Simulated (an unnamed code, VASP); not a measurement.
# One calculation of ScAl2N3, two programs

File INCAR:

```
SYSTEM = ScAl2N3
PREC = Accurate
ENCUT = 600
EDIFF = 1E-6
ISMEAR = 0
SIGMA = 0.1
LREAL = .FALSE.
LASPH = .TRUE.
NELM = 80
ALGO = Normal
ISIF = 3
LWAVE = .FALSE.
LCHARG = .FALSE.
GGA = PE
IBRION = 2
NSW = 90
EDIFFG = -0.04
```

Contents of KPOINTS:

```
regular mesh
0
G
  6 6 4
  0 0 0
```

The input POSCAR:

```
ScAl2N3
1.0
    4.5932962900      0.0000000000      0.0000000000
   -2.2966481500      3.9779112800      0.0000000000
    0.0000000000      0.0000000000      5.2631968500
Sc Al N
1 2 3
Direct
    0.0000000000      0.0000000000      0.0000000000
    0.3333333300      0.6666666700      0.0000000000
    0.6666666700      0.3333333300      0.0000000000
    0.3333333300      0.6666666700      0.5000000000
    0.6666666700      0.3333333300      0.5000000000
    0.0000000000      0.0000000000      0.5000000000
```

Input for the unnamed code:

```yaml
crystal:
  lattice:
    - [4.59329629, 0.0, 0.0]
    - [-2.29664815, 3.97791128, 0.0]
    - [0.0, 0.0, 5.26319685]
  atoms:
    - { symbol: Sc, position: [0.0, 0.0, 0.0] }
    - { symbol: Al, position: [0.33333333, 0.66666667, 0.0] }
    - { symbol: Al, position: [0.66666667, 0.33333333, 0.0] }
    - { symbol: "N", position: [0.33333333, 0.66666667, 0.5] }
    - { symbol: "N", position: [0.66666667, 0.33333333, 0.5] }
    - { symbol: "N", position: [0.0, 0.0, 0.5] }
basis:
  ecutwfc: 420
kpoints:
  mp_grid: { grid: [6, 6, 4] }
hamiltonian:
  xc: pbe
scf:
  occupations: { method: gaussian, width: 0.1 }
  lower_state_search: "off"
output:
  forces: true
  stress: true
  eigenvalues: true
relax:
  adjacent_minimum: "off"
  f_tol: 0.04
  max_steps: 70
  cell: { stress_tol: 0.4 }
```

Alike in both runs: task relaxation of cell and atoms; functional PBE; k mesh 6 × 6 × 4; occupations gaussian, width 0.1 eV; no spin polarisation.

|  | VASP | unnamed code |
| --- | --- | --- |
| version | VASP 6.6.1 | unnamed code |
| potentials or method | VASP PAW PBE potentials, release 64 (Sc_sv, Al, N), cutoff 600 eV | scalar-relativistic, plane waves, PAW |
| valence electrons in the cell | 32 | 32 |

The unnamed code gave:

| Quantity | Value |
| --- | --- |
| gap on the k mesh at the Fermi level, each at its own relaxed structure (eV) | none |
| relaxed volume (Å³/atom) | 27.67 |
| relaxed length of the cell vector where the two differ most in proportion (Å) | 7.374 |

Problem. Estimate VASP's values.

Solution. gap on the k mesh at the Fermi level, each at its own relaxed structure (eV): none; relaxed volume (Å³/atom): 19.37; relaxed length of the cell vector where the two differ most in proportion (Å): 6.158.

A gap of «none» marks a metal or a gap that the smearing closes. One of these differences is far larger than is usual between the two programs; its cause wasn't traced.

Noted on VASP's run: the volume moved by over 15 %.

Run times:

|  | unnamed code | VASP |
| --- | --- | --- |
| wall time | 192 s | not given |
| run on | 1 thread | 1 core |
| processor | Intel Xeon at 2.5 GHz (Skylake/Cascade Lake) | Intel Xeon 8259CL |
| launch command | `dft run input.yaml --threads 1 --pin off --max-ram 2560MiB --backend cpu --events-out ev --progress --plain --runs-dir out` | `mpirun -np 1 vasp_std > vasp.out` |

Each run was timed once on a shared host, so it is rough. The unnamed code's time covers its whole relaxation, of 24 steps. The unnamed code was a development build. These times show the scale of the cost.
